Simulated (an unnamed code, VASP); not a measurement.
# SiC in VASP and in the unnamed code

The input INCAR:

```
SYSTEM = SiC
PREC = Accurate ; ENCUT = 520
EDIFF = 1E-6 ; ISMEAR = 0
SIGMA = 0.05 ; LREAL = .FALSE.
LASPH = .TRUE. ; NELM = 120
ALGO = Normal ; ISIF = 2
LWAVE = .FALSE. ; LCHARG = .TRUE.
LDIPOL = .TRUE. ; IDIPOL = 3
DIPOL = 0.5 0.5 0.374 ; GGA = PE
LELF = .TRUE. ; LVHAR = .TRUE.
LVACPOTAV = .TRUE. ; NBANDS = 26
GGA_COMPAT = .FALSE. ; NELMDL = -8
```

Contents of KPOINTS:

```
Automatic mesh
0
G
  12 8 1
  0 0 0
```

File POSCAR:

```
SiC
1.0
    3.0969278793      0.0000000000      0.0000000000
    0.0000000000      4.3797173603      0.0000000000
    0.0000000000      0.0000000000     23.0156817551
Si C
4 4
Direct
    0.0000000000      0.1557267941      0.2826111119
    0.5000000000      0.6056491426      0.3353645431
    0.0000000000      0.1068761952      0.4079568750
    0.5000000000      0.5944471700      0.4718752071
    0.5000000000      0.3488554952      0.2710352660
    1.0000000000      0.8501811903      0.3388605649
    0.5000000000      0.3562666602      0.4042912154
    0.0000000000      0.8697883083      0.4771715251
```

Input for the unnamed code:

```yaml
crystal:
  lattice:
    - [3.0969278793, 0.0, 0.0]
    - [0.0, 4.3797173603, 0.0]
    - [0.0, 0.0, 23.0156817551]
  atoms:
    - { symbol: Si, position: [0.0, 0.1557267941, 0.2826111119] }
    - { symbol: C, position: [0.5, 0.3488554952, 0.271035266] }
    - { symbol: Si, position: [0.5, 0.6056491426, 0.3353645431] }
    - { symbol: C, position: [1.0, 0.8501811903, 0.3388605649] }
    - { symbol: Si, position: [0.0, 0.1068761952, 0.407956875] }
    - { symbol: C, position: [0.5, 0.3562666602, 0.4042912154] }
    - { symbol: Si, position: [0.5, 0.59444717, 0.4718752071] }
    - { symbol: C, position: [0.0, 0.8697883083, 0.4771715251] }
basis:
  ecutwfc: 420
kpoints:
  mp_grid: { grid: [12, 8, 1] }
hamiltonian:
  xc: pbe
  pseudopotentials: { kind: paw, paw: { folder: soft_1 } }
scf:
  occupations: { method: gaussian, width: 0.05 }
  n_extra_bands: 8
  max_iter: 160
output:
  forces: true
  eigenvalues: true
  write_density: true
  write_potential: true
  elf: true
  volumetric_format: npy
efield:
  axis: 3
  dipole_correction: true
```

Alike in both runs: task single point; functional PBE; k mesh 12 × 8 × 1; occupations gaussian, width 0.05 eV; no spin polarisation.

|  | VASP | unnamed code |
| --- | --- | --- |
| version | VASP 6.6.1 | unnamed code |
| potentials or method | VASP PAW PBE potentials, release 64 (Si, C) | scalar-relativistic, plane waves, PAW |
| plane-wave cutoff (eV) | 520 | 420 |
| valence electrons in the cell | 32 | 32 |

The unnamed code gave:

```
gap on the k mesh at the Fermi level (eV) : 0.38
least direct gap on the mesh (eV)         : 0.59
rms of the force components (eV/Å)        : 1.047
```

Which values does VASP return?

gap on the k mesh at the Fermi level (eV): 0.38; least direct gap on the mesh (eV): 0.58; rms of the force components (eV/Å): 1.044.

The unnamed code's warnings: xc potential rough in thin density.

Cost of the runs:

|  | VASP | unnamed code |
| --- | --- | --- |
| wall time | not given | 5.1 s |
| run on | 1 core | 4 threads |
| processor | virtual AMD Turin | Intel Xeon 6975P-C (Granite Rapids) |
| launch command | `mpirun -np 1 vasp_std > vasp.out` | `dft run input.yaml --threads 4 --pin off --max-ram 11264MiB --backend cpu --events-out ev --progress --plain --runs-dir out` |

Each run was timed once on a host shared with other jobs, which can slow it. A time includes anything else that the run computed. The unnamed code was a development build.
